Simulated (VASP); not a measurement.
# Bi2Te2O (P4/nmm) in VASP: further runs

Bi2Te2O is run at these levels: PBE+D3(BJ), PBE; tasks: single point.

Everything below comes from runs of VASP 6.6.1. Logs are shortened: lines on timing, memory, paths and dates and some standing lists are left out, and cuts for length are marked.

## 1. The cell of the first run

The structure is tetragonal, space group P4/nmm (No. 129). The conventional cell has a = 4.196 Å, b = 4.196 Å, c = 15.803 Å, α = 90.00°, β = 90.00°, γ = 90.00°. Bi (site symmetry 4mm) has 6 Te at 2.86 to 3.64 Å within 3.8 Å. Within 3.2 Å of Bi (site symmetry 4mm) lie 4 O at 2.41 Å. Te (site symmetry 4mm) has 5 Bi at 3.07 to 3.64 Å and 8 Te at 4.10 to 4.20 Å within 4.2 Å. Te (site symmetry 4mm) has 5 Bi at 2.86 to 3.38 Å and 4 O at 3.51 Å within 3.8 Å. O (site symmetry -4m2) has 4 Bi at 2.41 Å and 4 O at 2.97 Å within 3.2 Å.

## 2. Single point, PBE+D3(BJ)

INCAR

```
ALGO = Normal
EDIFF = 1E-7
ENCUT = 520
GGA = PE
ISIF = 2
ISMEAR = -1
IVDW = 12
LASPH = True
LCHARG = False
LREAL = False
LWAVE = False
NBANDS = 59
NELM = 60
PREC = Accurate
SIGMA = 0.02
```

KPOINTS

```
k-points
0
Gamma
  6 6 2
```

POSCAR

```
Bi2Te2O
1.0
    4.1961820263      0.0000000000      0.0000000000
    0.0000000000      4.1961820263      0.0000000000
    0.0000000000      0.0000000000     15.8032195777
Bi Te O
4 4 2
Direct
    0.5000000000      0.0000000000      0.1405862299
    0.0000000000      0.5000000000      0.8594137701
    0.0000000000      0.5000000000      0.4247790879
    0.5000000000      0.0000000000      0.5752209121
    0.0000000000      0.5000000000      0.0895873798
    0.5000000000      0.0000000000      0.9104126202
    0.5000000000      0.0000000000      0.3218460317
    0.0000000000      0.5000000000      0.6781539683
    0.0000000000      0.0000000000      0.5000000000
    0.5000000000      0.5000000000      0.5000000000
```

Potentials or basis: VASP PAW PBE potentials, release 64 (Bi_d, Te, O).

Launch:

```sh
$ cat potpaw_PBE.64/Bi_d/POTCAR potpaw_PBE.64/Te/POTCAR potpaw_PBE.64/O/POTCAR > POTCAR
$ mpirun -np 1 vasp_std > vasp.out
```

OUTCAR:

```text
EDIFF = 1E-7
   ENCUT = 520
   GGA = PE
   ISIF = 2
   ISMEAR = -1
   IVDW = 12
   LASPH = True
   LREAL = False
   NELM = 60
   PREC = Accurate
 IVDW          = 12

 ion  position               nearest neighbor table
   1  0.500  0.000  0.141-   7 2.86   5 3.07   5 3.07   5 3.07   5 3.07   6 3.64
   2  0.000  0.500  0.859-   8 2.86   6 3.07   6 3.07   6 3.07   6 3.07   5 3.64
   3  0.000  0.500  0.425-   9 2.41  10 2.41   9 2.41  10 2.41   7 3.38   7 3.38   7 3.38   7 3.38
                             4 3.80   4 3.80   4 3.80   4 3.80
   4  0.500  0.000  0.575-   9 2.41  10 2.41  10 2.41   9 2.41   8 3.38   8 3.38   8 3.38   8 3.38
                             3 3.80   3 3.80   3 3.80   3 3.80
   5  0.000  0.500  0.090-   1 3.07   1 3.07   1 3.07   1 3.07   2 3.64
   6  0.500  0.000  0.910-   2 3.07   2 3.07   2 3.07   2 3.07   1 3.64
   7  0.500  0.000  0.322-   1 2.86   3 3.38   3 3.38   3 3.38   3 3.38
   8  0.000  0.500  0.678-   2 2.86   4 3.38   4 3.38   4 3.38   4 3.38
   9  0.000  0.000  0.500-   3 2.41   4 2.41   3 2.41   4 2.41
  10  0.500  0.500  0.500-   3 2.41   4 2.41   4 2.41   3 2.41

  LATTYP: Found a simple tetragonal cell.
 ALAT       =     4.1961820263
 C/A-ratio  =     3.7660948640

  Lattice vectors:

 A1 = (   4.1961820263,   0.0000000000,   0.0000000000)
 A2 = (   0.0000000000,   4.1961820263,   0.0000000000)
 A3 = (   0.0000000000,   0.0000000000,  15.8032195777)

Analysis of symmetry for initial positions (statically):
=====================================================================
 Subroutine PRICEL returns:
 Original cell was already a primitive cell.

 Routine SETGRP: Setting up the symmetry group for a
 simple tetragonal supercell.

 Subroutine GETGRP returns: Found 16 space group operations
 (whereof  8 operations were pure point group operations)
 out of a pool of 16 trial point group operations.

The static configuration has the point symmetry D_2d.
 The point group associated with its full space group is D_4h.

Analysis of symmetry for dynamics (positions and initial velocities):
=====================================================================
 Subroutine PRICEL returns:
 Original cell was already a primitive cell.

 Routine SETGRP: Setting up the symmetry group for a
 simple tetragonal supercell.

 Subroutine GETGRP returns: Found 16 space group operations
 (whereof  8 operations were pure point group operations)
 out of a pool of 16 trial point group operations.

The dynamic configuration has the point symmetry D_2d.
 The point group associated with its full space group is D_4h.

 Subroutine INISYM returns: Found 16 space group operations
 (whereof  8 operations are pure point group operations),
 and found     1 'primitive' translations

----------------------------------------------------------------------------------------

                                     Primitive cell

  volume of cell :     278.2622

  direct lattice vectors                    reciprocal lattice vectors
     4.196182026  0.000000000  0.000000000     0.238311873  0.000000000  0.000000000
     0.000000000  4.196182026  0.000000000     0.000000000  0.238311873  0.000000000
     0.000000000  0.000000000 15.803219578     0.000000000  0.000000000  0.063278245

  length of vectors
     4.196182026  4.196182026 15.803219578     0.238311873  0.238311873  0.063278245

  position of ions in fractional coordinates (direct lattice)
     0.500000000  0.000000000  0.140586230
     0.000000000  0.500000000  0.859413770
     0.000000000  0.500000000  0.424779088
     0.500000000  0.000000000  0.575220912
     0.000000000  0.500000000  0.089587380
     0.500000000  0.000000000  0.910412620
     0.500000000  0.000000000  0.321846032
     0.000000000  0.500000000  0.678153968
     0.000000000  0.000000000  0.500000000
     0.500000000  0.500000000  0.500000000

  ion indices of the primitive-cell ions
   primitive index   ion index
                 1           1
                 2           2
                 3           3
                 4           4
                 5           5
                 6           6
                 7           7
                 8           8
                 9           9
                10          10

----------------------------------------------------------------------------------------

 KPOINTS: k-points

Automatic generation of k-mesh.
 Grid dimensions read from file:
 generate k-points for:    6    6    2

 Generating k-lattice:

  Cartesian coordinates                     Fractional coordinates (reciprocal lattice)
     0.039718646  0.000000000  0.000000000     0.166666667  0.000000000  0.000000000
     0.000000000  0.039718646  0.000000000     0.000000000  0.166666667  0.000000000
     0.000000000  0.000000000  0.031639122     0.000000000  0.000000000  0.500000000

  Length of vectors
     0.039718646  0.039718646  0.031639122

  Shift w.r.t. Gamma in fractional coordinates (k-lattice)
     0.000000000  0.000000000  0.000000000

 Subroutine IBZKPT returns following result:
 ===========================================

 Found     20 irreducible k-points:

 Following reciprocal coordinates:
            Coordinates               Weight
  0.000000  0.000000  0.000000      1.000000
  0.166667  0.000000  0.000000      4.000000
  0.333333  0.000000  0.000000      4.000000
  0.500000  0.000000  0.000000      2.000000
  0.166667  0.166667  0.000000      4.000000
  0.333333  0.166667  0.000000      8.000000
[... 12 lines left out ...]
  0.500000  0.333333  0.500000      4.000000
  0.500000  0.500000  0.500000      1.000000
   k-points           NKPTS =     20   k-points in BZ     NKDIM =     20   number of bands    NBANDS=     59
   number of dos      NEDOS =    301   number of ions     NIONS =     10
   total plane-waves  NPLWV = 122880
   dimension x,y,z NGX =    32 NGY =   32 NGZ =  120
   dimension x,y,z NGXF=    64 NGYF=   64 NGZF=  240
   ions per type =               4   4   2
   NGX,Y,Z   is equivalent  to a cutoff of  12.68, 12.68, 12.62 a.u.
   NGXF,Y,Z  is equivalent  to a cutoff of  25.36, 25.36, 25.25 a.u.
 SYSTEM =  unknown system
   PREC   = accura    normal or accurate (medium, high low for compatibility)
   ISTART =      0    job   : 0-new  1-cont  2-samecut
   ICHARG =      2    charge: 1-file 2-atom 10-const
   ISPIN  =      1    spin polarized calculation?
   LNONCOLLINEAR =      F non collinear calculations
   LSORBIT =      F    spin-orbit coupling
   LASPH  =      T    aspherical Exc in radial PAW
   ENCUT  =  520.0 eV  38.22 Ry    6.18 a.u.   7.80  7.80 29.38*2*pi/ulx,y,z
   NELM   =     60;   NELMIN=  2; NELMDL= -5     # of ELM steps
   EDIFF  = 0.1E-06   stopping-criterion for ELM
   LREAL  =      F    real-space projection
   EDIFFG = 0.1E-05   stopping-criterion for IOM
   NSW    =      0    number of steps for IOM
   IBRION =     -1    ionic relax: 0-MD 1-quasi-New 2-CG
   NFREE  =      0    steps in history (QN), initial steepest desc. (CG)
   ISIF   =      2    stress and relaxation
   ISYM   =      2    0-nonsym 1-usesym 2-fastsym
   POTIM  = 0.5000    time-step for ionic-motion
   TEBEG  =    0.0;   TEEND  =   0.0 temperature during run
   PSTRESS=    0.0 pullay stress
   NELECT =      96.0000    total number of electrons
   NUPDOWN=      -1.0000    fix difference up-down
   EMIN   =  10.00;   EMAX   =-10.00  energy-range for DOS
   EFERMI =   0.00;   METHOD = LEGACY
   ISMEAR =    -1;   SIGMA  =   0.02  broadening in eV -4-tet -1-fermi 0-gaus
   EFERMI_NEDOS =   21; number of points for ismear=-14 and -15
   IALGO  =     38    algorithm
   IMIX   =      4    mixing-type and parameters
     AMIX     =   0.40;   BMIX     =  1.00
     AMIX_MAG =   1.60;   BMIX_MAG =  1.00
  volume/ion in A,a.u.               =      27.83       187.78
  Fermi-wavevector in a.u.,A,eV,Ry     =   1.148190  2.169765 17.937115  1.318341
  Thomas-Fermi vector in A             =   2.284866
   LORBIT       =      0    0 simple, 1 ext, 2 COOP (PROOUT), +10 PAW based schemes
   GGA     = PE    functional components
   LHFCALC =     F    Hartree Fock is set to
   AEXX    =    0.0000 exact exchange contribution
   IVDW    =    12    specifies the selected vdW correction
   LEPSILON=     F    determine dielectric tensor
   LRPA    =     F    only Hartree local field effects (RPA)
 non-spin polarized calculation
  energy-cutoff  :      520.00
  volume of cell :      278.26
 maximum number of plane-waves:      7514
 NGX is ok and might be reduce to    32
   NGX = 15   NGY = 15   NGZ = 59

 number of electron      95.9999990 magnetization

 Free energy of the ion-electron system (eV)
  ---------------------------------------------------
  ext. energy  EPLUGINS =         0.00000000
  ---------------------------------------------------
  free energy    TOTEN  =       -42.74039691 eV

  energy without entropy =      -42.74039685  energy(sigma->0) =      -42.74039688

 E-fermi :   6.2851     XC(G=0):  -9.5831

 val. band max:        5.9972459554   @ k =   0.3333   0.0000   0.5000
 cond. band min:       6.5405250076   @ k =   0.0000   0.0000   0.0000
 fundamental gap:      0.5432790522
 Fermi energy:         6.2850769771

 k-point     1 :       0.0000    0.0000    0.0000
  band No.  band energies     occupation
      1     -17.0585      2.00000
      2     -16.9924      2.00000
      3     -16.9786      2.00000
      4     -16.9786      2.00000
      5     -16.9704      2.00000
      6     -16.9311      2.00000
[... 51 lines left out ...]
     58      10.1491      0.00000
     59      10.5373      0.00000

 k-point     2 :       0.1667    0.0000    0.0000
  band No.  band energies     occupation
      1     -17.0565      2.00000
      2     -16.9888      2.00000
      3     -16.9771      2.00000
      4     -16.9727      2.00000
      5     -16.9674      2.00000
      6     -16.9451      2.00000
[... 1105 lines left out ...]
     58      10.7155      0.00000
     59      11.0744      0.00000

 k-point    20 :       0.5000    0.5000    0.5000
  band No.  band energies     occupation
      1     -17.0671      2.00000
      2     -17.0671      2.00000
      3     -16.9672      2.00000
      4     -16.9672      2.00000
      5     -16.9429      2.00000
      6     -16.9429      2.00000
[... 51 lines left out ...]
     58      10.4676      0.00000
     59      10.8962      0.00000

------------------------ aborting loop because EDIFF is reached ----------------------------------------

 Edisp (eV)   -3.88275

 E8    (eV) :    -1.8037

  FORCE on cell =-STRESS in cart. coord.  units (eV):
  Direction    XX          YY          ZZ          XY          YZ          ZX
  --------------------------------------------------------------------------------------
  -------------------------------------------------------------------------------------
  Total      -0.06269    -0.06269    -0.09058     0.00000     0.00000     0.00000
  in kB      -0.36093    -0.36093    -0.52151     0.00000     0.00000     0.00000
  external pressure =       -0.41 kB  Pullay stress =        0.00 kB

 VOLUME and BASIS-vectors are now :
 -----------------------------------------------------------------------------
  energy-cutoff  :      520.00
  volume of cell :      278.26
      direct lattice vectors                 reciprocal lattice vectors
     4.196182026  0.000000000  0.000000000     0.238311873  0.000000000  0.000000000
     0.000000000  4.196182026  0.000000000     0.000000000  0.238311873  0.000000000
     0.000000000  0.000000000 15.803219578     0.000000000  0.000000000  0.063278245

 POSITION                                       TOTAL-FORCE (eV/Angst)
 -----------------------------------------------------------------------------------
      2.09809      0.00000      2.22172        -0.000000     -0.000000     -0.008097
      0.00000      2.09809     13.58150        -0.000000      0.000000      0.008097
      0.00000      2.09809      6.71288        -0.000000     -0.000000     -0.024484
      2.09809      0.00000      9.09034         0.000000     -0.000000      0.024484
      0.00000      2.09809      1.41577        -0.000000     -0.000000      0.003686
      2.09809      0.00000     14.38745        -0.000000     -0.000000     -0.003686
      2.09809      0.00000      5.08620        -0.000000     -0.000000      0.009695
      0.00000      2.09809     10.71702         0.000000      0.000000     -0.009695
      0.00000      0.00000      7.90161        -0.000000     -0.000000      0.000000
      2.09809      2.09809      7.90161         0.000000      0.000000      0.000000
 -----------------------------------------------------------------------------------
    total drift:                                0.000000      0.000000     -0.000000

  FREE ENERGIE OF THE ION-ELECTRON SYSTEM (eV)
  ---------------------------------------------------
  free  energy   TOTEN  =       -46.6231458468 eV

  energy  without entropy=      -46.6231457884  energy(sigma->0) =      -46.62314582
```

Wall time 12 min (1 thread of Intel Xeon Platinum 8259CL at 2.50GHz (Skylake/Cascade Lake), shared host); peak memory 0.5 GiB.

What came out:

| Property | Result |
| --- | --- |
| Free energy | -46.6231 eV |
| Pressure | 0.0 GPa |
| Largest force | 0.024 eV/Å |
| Band gap on the k mesh | 0.54 eV (least direct gap 0.76 eV) |
| Dispersion energy per atom | -0.388 eV |

Forces in eV/Å, atoms in the order of the input:
```
Bi   0.000  0.000 -0.008
Bi   0.000  0.000  0.008
Bi   0.000  0.000 -0.024
Bi   0.000  0.000  0.024
Te   0.000  0.000  0.004
Te   0.000  0.000 -0.004
Te   0.000  0.000  0.010
Te   0.000  0.000 -0.010
O    0.000  0.000  0.000
O    0.000  0.000  0.000
```

Levels at points of the mesh, in eV from the valence-band top:
```tsv
k point	band 45	band 46	band 47	band 48	band 49	band 50	band 51	band 52
(0.00, 0.00, 0.00)	-0.72	-0.27	-0.27	-0.24	0.54	1.30	2.54	3.39
(0.50, 0.00, 0.00)	-0.28	-0.28	-0.22	-0.22	0.91	0.91	1.23	1.23
(0.50, 0.50, 0.00)	-1.44	-1.44	-0.91	-0.91	1.60	1.60	2.78	2.78
(0.00, 0.00, 0.50)	-0.76	-0.24	-0.24	-0.19	0.57	1.65	2.29	3.26
(0.50, 0.00, 0.50)	-0.27	-0.27	-0.17	-0.17	0.90	0.90	1.23	1.23
(0.50, 0.50, 0.50)	-1.49	-1.49	-0.85	-0.85	2.11	2.11	2.16	2.16
```

Caveat: spin-orbit coupling is left out, which moves the levels of the heavy elements.

## 3. Single point, PBE

This run uses another cell than the first one, of 28.07 Å³/atom.

INCAR

```
SYSTEM = Bi2Te2O
PREC = Accurate
ENCUT = 520
EDIFF = 1E-6
ISMEAR = -1
SIGMA = 0.02
LREAL = .FALSE.
LASPH = .TRUE.
NELM = 60
ALGO = Normal
ISIF = 2
LWAVE = .FALSE.
LCHARG = .FALSE.
GGA = PE
NBANDS = 59
```

KPOINTS

```
regular mesh
0
G
  6 6 2
  0 0 0
```

POSCAR

```
Bi2Te2O
1.0
    4.1981119892      0.0000000000      0.0000000000
    0.0000000000      4.1981119892      0.0000000000
    0.0000000000      0.0000000000     15.9256773438
Bi Te O
4 4 2
Direct
    0.5000000000      0.0000000000      0.1435907071
    0.0000000000      0.5000000000      0.8564092929
    0.0000000000      0.5000000000      0.4269640637
    0.5000000000      0.0000000000      0.5730359363
    0.0000000000      0.5000000000      0.0938855867
    0.5000000000      0.0000000000      0.9061144133
    0.5000000000      0.0000000000      0.3228889435
    0.0000000000      0.5000000000      0.6771110565
    0.0000000000      0.0000000000      0.5000000000
    0.5000000000      0.5000000000      0.5000000000
```

Potentials or basis: VASP PAW PBE potentials, release 64 (Bi_d, Te, O).

Launch:

```sh
$ cat potpaw_PBE.64/Bi_d/POTCAR potpaw_PBE.64/Te/POTCAR potpaw_PBE.64/O/POTCAR > POTCAR
$ mpirun -np 1 vasp_std > vasp.out
```

It took 12 min on 1 thread of Intel Xeon Platinum 8259CL at 2.50GHz (Skylake/Cascade Lake), shared host; peak memory 0.49 GiB.

Results (log left out):

```yaml
Free_energy: -42.7536 eV
Pressure: 2.3 GPa
Largest_force: 0.334 eV/Å
Band_gap_on_the_k_mesh: 0.47 eV (least direct gap 0.73 eV)
```

Forces on the atoms (eV/Å):
```
Bi   0.000  0.000 -0.082
Bi   0.000  0.000  0.082
Bi   0.000  0.000 -0.334
Bi   0.000  0.000  0.334
Te   0.000  0.000 -0.113
Te   0.000  0.000  0.113
Te   0.000  0.000  0.098
Te   0.000  0.000 -0.098
O    0.000  0.000  0.000
O    0.000  0.000  0.000
```

Levels at points of the mesh, in eV from the valence-band top:
```csv
k point,band 46,band 47,band 48,band 49,band 50,band 51
"(0.00, 0.00, 0.00)",-0.37,-0.27,-0.27,0.47,1.32,2.58
"(0.50, 0.00, 0.00)",-0.29,-0.19,-0.19,0.91,0.91,1.21
"(0.50, 0.50, 0.00)",-1.47,-0.93,-0.93,1.64,1.64,2.70
"(0.00, 0.00, 0.50)",-0.27,-0.23,-0.23,0.49,1.57,2.38
"(0.50, 0.00, 0.50)",-0.29,-0.14,-0.14,0.91,0.91,1.21
"(0.50, 0.50, 0.50)",-1.52,-0.87,-0.87,2.09,2.09,2.22
```

Caveat: spin-orbit coupling is left out, which moves the levels of the heavy elements; this functional lacks dispersion, which binds layers or chains, so the pressure and a relaxed spacing across them are unreliable. A k mesh can miss the band edges.
